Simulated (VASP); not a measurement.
# C (P1) in VASP: single point with r2SCAN

Aim: the single point of C with r2SCAN.

Program: VASP 6.6.1. These are calculated values, not measurements. Logs are shortened: lines on timing, memory, paths and dates and some standing lists are left out, and cuts for length are marked.

## Step 1: The cell of the first run

The typed cell holds 8 atoms: a = 4.231 Å, b = 4.404 Å, c = 4.683 Å, α = 64.31°, β = 64.44°, γ = 61.19°.

## Step 2: Single point, r2SCAN (atoms moved at random and the cell strained at random)

Input file POSCAR:

```
C
1.0
   -0.0436874024     -4.2306055195      0.0264120414
   -2.2810077988     -2.1184098211     -3.1153246135
    2.5559809429     -2.0679624033     -3.3350416297
C
8
Direct
    0.7230024479      0.4595816352      0.6214233445
    0.8900522038     -0.0435773465     -0.0184679146
    0.4138261360      0.7284951762      0.2313427241
    0.2452433759      0.3976092461      0.7485515760
    0.0794624454      0.6310254692      0.5336685404
    0.1848326118      0.0740457138     -0.0741369981
    0.6052676058      0.6570284774      0.3296207766
    0.8583131734      0.0957916286      0.6279979509
```

Input file INCAR.step1:

```
SYSTEM = C
PREC     = Accurate       ! precision mode
ENCUT    = 660            ! plane-wave cutoff, eV
ISMEAR   = 0              ! smearing method
SIGMA    = 0.05           ! smearing width, eV
LREAL    = .False.        ! projectors in reciprocal space
LASPH    = .True.         ! aspherical terms in the spheres
NELM     = 120            ! most SCF steps
NBANDS   = 26             ! bands
GGA      = PE             ! functional
ALGO     = Normal         ! electronic algorithm
EDIFF    = 1E-5           ! SCF threshold, eV
LWAVE    = .True.         ! write WAVECAR
LCHARG   = .False.        ! write CHGCAR
GGA_COMPAT= .False.
```

Input file INCAR.step2:

```
SYSTEM = C
PREC     = Accurate       ! precision mode
ENCUT    = 660            ! plane-wave cutoff, eV
EDIFF    = 1E-6           ! SCF threshold, eV
ISMEAR   = 0              ! smearing method
SIGMA    = 0.05           ! smearing width, eV
LREAL    = .False.        ! projectors in reciprocal space
LASPH    = .True.         ! aspherical terms in the spheres
NELM     = 120            ! most SCF steps
ALGO     = Normal         ! electronic algorithm
ISIF     = 2              ! what is computed and relaxed
LWAVE    = .False.        ! write WAVECAR
LCHARG   = .True.         ! write CHGCAR
METAGGA  = R2SCAN         ! meta-GGA
LMIXTAU  = .True.       
LELF     = .True.         ! ELF
LVHAR    = .True.       
NBANDS   = 26             ! bands
ISTART   = 1            
GGA_COMPAT= .False.
```

Input file KPOINTS:

```
Automatic mesh
0
Gamma
  8 8 8
  0 0 0
```

Potentials or basis: VASP PAW PBE potentials, release 64 (C).

On the command line:

```
$ cat potpaw_PBE.64/C/POTCAR > POTCAR
$ cp INCAR.step1 INCAR
$ mpirun -np 1 vasp_std > vasp.out
$ cp INCAR.step2 INCAR
$ mpirun -np 1 vasp_std > vasp.out
```

OUTCAR:

```text
SYSTEM = C
   PREC = Accurate
   ENCUT = 660
   EDIFF = 1E-6
   ISMEAR = 0
   LREAL = .False.
   LASPH = .True.
   NELM = 120
   ISIF = 2
   METAGGA = R2SCAN
   ISTART = 1

 ion  position               nearest neighbor table
   1  0.723  0.460  0.621-   8 1.41   7 1.42   5 1.82   4 1.97
   2  0.890  0.956  0.982-   6 1.45   8 1.54   7 1.95
   3  0.414  0.728  0.231-   7 0.96   5 1.59   6 1.79
   4  0.245  0.398  0.749-   5 1.26   6 1.39   1 1.97
   5  0.079  0.631  0.534-   4 1.26   3 1.59   1 1.82   8 1.96   7 2.05
   6  0.185  0.074  0.926-   4 1.39   2 1.45   3 1.79
   7  0.605  0.657  0.330-   3 0.96   1 1.42   2 1.95   5 2.05
   8  0.858  0.096  0.628-   1 1.41   2 1.54   5 1.96

 -----------------------------------------------------------------------------
|                                                                             |
|           W    W    AA    RRRRR   N    N  II  N    N   GGGG   !!!           |
|           W    W   A  A   R    R  NN   N  II  NN   N  G    G  !!!           |
|           W    W  A    A  R    R  N N  N  II  N N  N  G       !!!           |
|           W WW W  AAAAAA  RRRRR   N  N N  II  N  N N  G  GGG   !            |
|           WW  WW  A    A  R   R   N   NN  II  N   NN  G    G                |
|           W    W  A    A  R    R  N    N  II  N    N   GGGG   !!!           |
|                                                                             |
|     The distance between some ions is very small. Please check the          |
|     nearest-neighbor list in the OUTCAR file.                               |
|     I HOPE YOU KNOW WHAT YOU ARE DOING!                                     |
|                                                                             |
 -----------------------------------------------------------------------------

  LATTYP: Found a triclinic cell.
 ALAT       =     7.9846327299
 B/A-ratio  =     0.5515692808
 C/A-ratio  =     0.5971581960
 COS(alpha) =     0.0018671728
 COS(beta)  =     0.3535837942
 COS(gamma) =     0.8488991104

  Lattice vectors:

 A1 = (  -7.1179965405,  -2.1688572389,  -2.8956075973)
 A2 = (  -2.2810077988,  -2.1184098211,  -3.1153246135)
 A3 = (  -2.5996683453,  -2.1626431162,   3.3614536711)

Analysis of symmetry for initial positions (statically):
=====================================================================
 Subroutine PRICEL returns:
 Original cell was already a primitive cell.

 Routine SETGRP: Setting up the symmetry group for a
 triclinic supercell.

 Subroutine GETGRP returns: Found  1 space group operations
 (whereof  1 operations were pure point group operations)
 out of a pool of  2 trial point group operations.

The static configuration has the point symmetry C_1 .

Analysis of symmetry for dynamics (positions and initial velocities):
=====================================================================
 Subroutine PRICEL returns:
 Original cell was already a primitive cell.

 Routine SETGRP: Setting up the symmetry group for a
 triclinic supercell.

 Subroutine GETGRP returns: Found  1 space group operations
 (whereof  1 operations were pure point group operations)
 out of a pool of  2 trial point group operations.

The dynamic configuration has the point symmetry C_1 .

 Subroutine INISYM returns: Found  1 space group operations
 (whereof  1 operations are pure point group operations),
 and found     1 'primitive' translations

----------------------------------------------------------------------------------------

                                     Primitive cell

  volume of cell :      66.1108

  direct lattice vectors                    reciprocal lattice vectors
    -0.043687402 -4.230605520  0.026412041     0.009417689 -0.235513265  0.153252663
    -2.281007799 -2.118409821 -3.115324613    -0.214244395  0.001182721 -0.164930599
     2.555980943 -2.067962403 -3.335041630     0.200204270 -0.002969962 -0.144567890

  length of vectors
     4.230913524  4.404078132  4.683162367     0.281143325  0.270377813  0.246962437

  position of ions in fractional coordinates (direct lattice)
     0.723002448  0.459581635  0.621423345
     0.890052204  0.956422653  0.981532085
     0.413826136  0.728495176  0.231342724
     0.245243376  0.397609246  0.748551576
     0.079462445  0.631025469  0.533668540
     0.184832612  0.074045714  0.925863002
     0.605267606  0.657028477  0.329620777
     0.858313173  0.095791629  0.627997951

  ion indices of the primitive-cell ions
   primitive index   ion index
                 1           1
                 2           2
                 3           3
                 4           4
                 5           5
                 6           6
                 7           7
                 8           8

----------------------------------------------------------------------------------------

 KPOINTS: Automatic mesh

Automatic generation of k-mesh.
 Grid dimensions read from file:
 generate k-points for:    8    8    8

 Generating k-lattice:

  Cartesian coordinates                     Fractional coordinates (reciprocal lattice)
     0.001177211 -0.029439158  0.019156583     0.125000000 -0.000000000  0.000000000
    -0.026780549  0.000147840 -0.020616325     0.000000000  0.125000000  0.000000000
     0.025025534 -0.000371245 -0.018070986     0.000000000 -0.000000000  0.125000000

  Length of vectors
     0.035142916  0.033797227  0.030870305

  Shift w.r.t. Gamma in fractional coordinates (k-lattice)
     0.000000000  0.000000000  0.000000000

 Subroutine IBZKPT returns following result:
 ===========================================

 Found    260 irreducible k-points:

 Following reciprocal coordinates:
            Coordinates               Weight
  0.000000  0.000000  0.000000      1.000000
  0.125000  0.000000 -0.000000      2.000000
  0.250000  0.000000 -0.000000      2.000000
  0.375000 -0.000000 -0.000000      2.000000
  0.500000  0.000000 -0.000000      1.000000
  0.000000  0.125000  0.000000      2.000000
[... 16 lines left out ...]
  0.125000  0.375000  0.000000      2.000000
  0.250000  0.375000  0.000000      2.000000
 [... further k-points ...]
   k-points           NKPTS =    260   k-points in BZ     NKDIM =    260   number of bands    NBANDS=     26
   number of dos      NEDOS =    301   number of ions     NIONS =      8
   total plane-waves  NPLWV =  57600
   dimension x,y,z NGX =    36 NGY =   40 NGZ =   40
   dimension x,y,z NGXF=    72 NGYF=   80 NGZF=   80
   ions per type =               8
   NGX,Y,Z   is equivalent  to a cutoff of  14.15, 15.10, 14.20 a.u.
   NGXF,Y,Z  is equivalent  to a cutoff of  28.29, 30.20, 28.40 a.u.
 SYSTEM =  C
   PREC   = accura    normal or accurate (medium, high low for compatibility)
   ISTART =      1    job   : 0-new  1-cont  2-samecut
   ICHARG =      0    charge: 1-file 2-atom 10-const
   ISPIN  =      1    spin polarized calculation?
   LNONCOLLINEAR =      F non collinear calculations
   LSORBIT =      F    spin-orbit coupling
   LASPH  =      T    aspherical Exc in radial PAW
   ENCUT  =  660.0 eV  48.51 Ry    6.96 a.u.   8.86  9.23  9.81*2*pi/ulx,y,z
   NELM   =    120;   NELMIN=  2; NELMDL=  0     # of ELM steps
   EDIFF  = 0.1E-05   stopping-criterion for ELM
   LREAL  =      F    real-space projection
   EDIFFG = 0.1E-04   stopping-criterion for IOM
   NSW    =      0    number of steps for IOM
   IBRION =     -1    ionic relax: 0-MD 1-quasi-New 2-CG
   NFREE  =      0    steps in history (QN), initial steepest desc. (CG)
   ISIF   =      2    stress and relaxation
   ISYM   =      2    0-nonsym 1-usesym 2-fastsym
   POTIM  = 0.5000    time-step for ionic-motion
   TEBEG  =    0.0;   TEEND  =   0.0 temperature during run
   PSTRESS=    0.0 pullay stress
   NELECT =      32.0000    total number of electrons
   NUPDOWN=      -1.0000    fix difference up-down
   EMIN   =  10.00;   EMAX   =-10.00  energy-range for DOS
   EFERMI =   0.00;   METHOD = LEGACY
   ISMEAR =     0;   SIGMA  =   0.05  broadening in eV -4-tet -1-fermi 0-gaus
   EFERMI_NEDOS =   21; number of points for ismear=-14 and -15
   IALGO  =     38    algorithm
   IMIX   =      4    mixing-type and parameters
     AMIX     =   0.40;   BMIX     =  1.00
     AMIX_MAG =   1.60;   BMIX_MAG =  1.00
  volume/ion in A,a.u.               =       8.26        55.77
  Fermi-wavevector in a.u.,A,eV,Ry     =   1.285387  2.429030 22.479830  1.652221
  Thomas-Fermi vector in A             =   2.417525
   LORBIT       =      0    0 simple, 1 ext, 2 COOP (PROOUT), +10 PAW based schemes
   METAGGA = R2SCAN    functional components
   LHFCALC =     F    Hartree Fock is set to
   AEXX    =    0.0000 exact exchange contribution
   IVDW    =     0    specifies the selected vdW correction
   LEPSILON=     F    determine dielectric tensor
   LRPA    =     F    only Hartree local field effects (RPA)
 non-spin polarized calculation
 Gauss-broadening in eV      SIGMA  =   0.05
  energy-cutoff  :      660.00
  volume of cell :       66.11
 maximum number of plane-waves:      2568
   NGX = 17   NGY = 19   NGZ = 19

 number of electron      32.0000000 magnetization

 Free energy of the ion-electron system (eV)
  ---------------------------------------------------
  ext. energy  EPLUGINS =         0.00000000
  ---------------------------------------------------
  free energy    TOTEN  =       -54.79947730 eV

  energy without entropy =      -54.79693505  energy(sigma->0) =      -54.79820617

 E-fermi :   5.2153     XC(G=0): -11.7204

 val. band max:        5.2149763124   @ k =  -0.2500   0.2500   0.2500
 cond. band min:       5.2155289970   @ k =  -0.1250   0.5000   0.3750
 fundamental gap:      0.0005526846
 Fermi energy:         5.2152991650

 k-point     1 :       0.0000    0.0000    0.0000
  band No.  band energies     occupation
      1     -16.2609      2.00000
      2     -12.3271      2.00000
      3     -10.4622      2.00000
      4      -9.9023      2.00000
      5      -6.8623      2.00000
      6      -5.8834      2.00000
[... 18 lines left out ...]
     25      14.7318      0.00000
     26      15.7662      0.00000

 k-point     2 :       0.1250    0.0000   -0.0000
  band No.  band energies     occupation
      1     -16.1607      2.00000
      2     -12.4849      2.00000
      3     -10.6071      2.00000
      4      -9.8192      2.00000
      5      -7.0374      2.00000
      6      -5.9340      2.00000
[... 18 lines left out ...]
     25      14.7339      0.00000
     26      15.6285      0.00000

 k-point     3 :       0.2500    0.0000   -0.0000
  band No.  band energies     occupation
      1     -15.8736      2.00000
      2     -12.9461      2.00000
      3     -10.8110      2.00000
      4      -9.6503      2.00000
      5      -7.5108      2.00000
      6      -6.0950      2.00000
[... 572 lines left out ...]
 k-point    23 :       0.1250    0.3750    0.0000
  band No.  band energies     occupation
      1     -15.6920      2.00000
      2     -13.3136      2.00000
      3     -10.9797      2.00000
      4      -9.6375      2.00000
      5      -6.8878      2.00000
      6      -5.4968      2.00000
[... 18 lines left out ...]
     25      14.7047      0.00000
     26      15.6241      0.00000

 k-point    24 :       0.2500    0.3750    0.0000
  band No.  band energies     occupation
      1     -15.5701      2.00000
      2     -13.2063      2.00000
      3     -11.3772      2.00000
      4     -10.0808      2.00000
      5      -6.7509      2.00000
      6      -5.1494      2.00000
[... 18 lines left out ...]
     25      14.5548      0.00000
     26      15.6779      0.00000

 [... further k-points ...]
[... 5 lines left out ...]
  --------------------------------------------------------------------------------------
  -------------------------------------------------------------------------------------
  Total       18.2131390     51.4299465     -1.7718727    -33.2890495      4.7272280     -2.0202096
  in kB      441.3906056   1246.3911454    -42.9408672   -806.7513061    114.5631187    -48.9592448
  external PRESSURE =     548.2802946 kB  Pullay stress =       0.0000000 kB

 VOLUME and BASIS-vectors are now :
 -----------------------------------------------------------------------------
  energy-cutoff  :      660.00
  volume of cell :       66.11
      direct lattice vectors                 reciprocal lattice vectors
    -0.043687402 -4.230605520  0.026412041     0.009417689 -0.235513265  0.153252663
    -2.281007799 -2.118409821 -3.115324613    -0.214244395  0.001182721 -0.164930599
     2.555980943 -2.067962403 -3.335041630     0.200204270 -0.002969962 -0.144567890

 POSITION                                       TOTAL-FORCE (eV/Angst)
 -----------------------------------------------------------------------------------
      0.50845     -5.31740     -3.48512        -4.332074      0.565816      2.131474
      0.28829     -7.82133     -6.22951        -2.627299     -1.484178      2.132124
     -1.08847     -3.77239     -3.03011       -29.413965     61.582674      3.992592
      0.99562     -3.42780     -3.72866         9.313151     -3.644269      0.625772
     -0.07880     -2.77655     -3.74356        -5.816379      3.661399     -0.559698
      2.18951     -2.85346     -3.31359         5.640993     -0.474636     -0.292590
     -0.68263     -4.63415     -3.13017        20.967705    -60.224737     -5.400759
      1.34915     -5.13279     -2.37015         6.267868      0.017931     -2.628915
 -----------------------------------------------------------------------------------
    total drift:                               -0.000315      0.000083      0.000203

  FREE ENERGIE OF THE ION-ELECTRON SYSTEM (eV)
  ---------------------------------------------------
  free  energy   TOTEN  =       -54.7994772957 eV

  energy  without entropy=      -54.7969350513  energy(sigma->0) =      -54.79820617
```

It took 18 min on 1 thread of AMD EPYC 9R45 (Zen 5), shared host; peak memory 0.5 GiB.

Results:

```yaml
Free_energy: -54.7995 eV
Pressure: 54.8 GPa
Largest_force: 68.363 eV/Å
Band_gap_on_the_k_mesh: zero (bands 16 and 17 overlap by 0.44 eV)
```

Forces in eV/Å, atoms in the order of the input:
```
C    -4.332   0.566   2.131
C    -2.627  -1.484   2.132
C   -29.414  61.583   3.993
C     9.313  -3.644   0.626
C    -5.816   3.661  -0.560
C     5.641  -0.475  -0.293
C    20.968 -60.225  -5.401
C     6.268   0.018  -2.629
```

Caveat: the cell differs from its parent crystal (atoms moved at random and the cell strained at random); atoms lie so close that the PAW spheres overlap strongly, which falsifies energies and pressures; the stress differs along the axes, from -4 to 125 GPa; the PAW data sets were made with another functional, which shifts forces and pressure a little.
